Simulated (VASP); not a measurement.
Write the native input for VASP 6.6.1 that does the following.

| Property | Result |
| --- | --- |
| Task | single point |
| Functional | PBE |
| Potentials or basis | VASP PAW PBE potentials, release 64 (Co, Pt, O) |
| Cutoff | 520 eV |
| k mesh | 18 × 18 × 18 |
| Occupations | gaussian, width 0.1 eV |
| Spin | no spin polarisation |
| Dipole correction | no |
| Further INCAR settings | ALGO = Normal; EDIFF = 1e-07; NBANDS = 24 |

The structure of CoPtO2 lies in POSCAR:

```
CoPtO2
1.0
    1.4274406305      0.8241332323      5.9610290260
   -1.4274406305      0.8241332323      5.9610290260
    0.0000000000     -1.6482664645      5.9610290260
Co Pt O
1 1 2
Direct
    0.5000000000      0.5000000000      0.5000000000
    0.0000000000      0.0000000000      0.0000000000
    0.8876514204      0.8876514204      0.8876514204
    0.1123485796      0.1123485796      0.1123485796
```

The input as run:

INCAR

```
PREC = Accurate
ENCUT = 520
EDIFF = 1E-7
ISMEAR = 0
SIGMA = 0.1
LREAL = False
LASPH = True
NELM = 100
ALGO = Normal
ISIF = 2
LWAVE = False
LCHARG = False
GGA = PE
NBANDS = 24
```

KPOINTS

```
regular mesh
0
Gamma
  18 18 18
```

Potentials or basis: VASP PAW PBE potentials, release 64 (Co, Pt, O).

Command:

```bash
$ cat potpaw_PBE.64/Co/POTCAR potpaw_PBE.64/Pt/POTCAR potpaw_PBE.64/O/POTCAR > POTCAR
$ mpirun -np 1 vasp_std > vasp.out
```

Results of the run:

The pressure is 0.1 GPa. The largest force is 0.018 eV/Å and the band gap on the k mesh is zero (an odd number of electrons rules out a gap without spin polarisation).

Caveat: spin-orbit coupling is left out, which moves the levels of the heavy elements; an odd number of electrons without spin polarisation forces a metal; a magnetic or distorted state may lie lower; the run has no spin polarisation; semilocal functionals often make such compounds metallic where correlation or magnetic order opens a gap, which also shifts bond lengths.

Run time: 32 min on 1 thread of Intel(R) Xeon(R) Platinum 8259CL CPU @ 2.50GHz (Skylake/Cascade Lake), with other jobs on the host, peak memory 0.8 GiB.
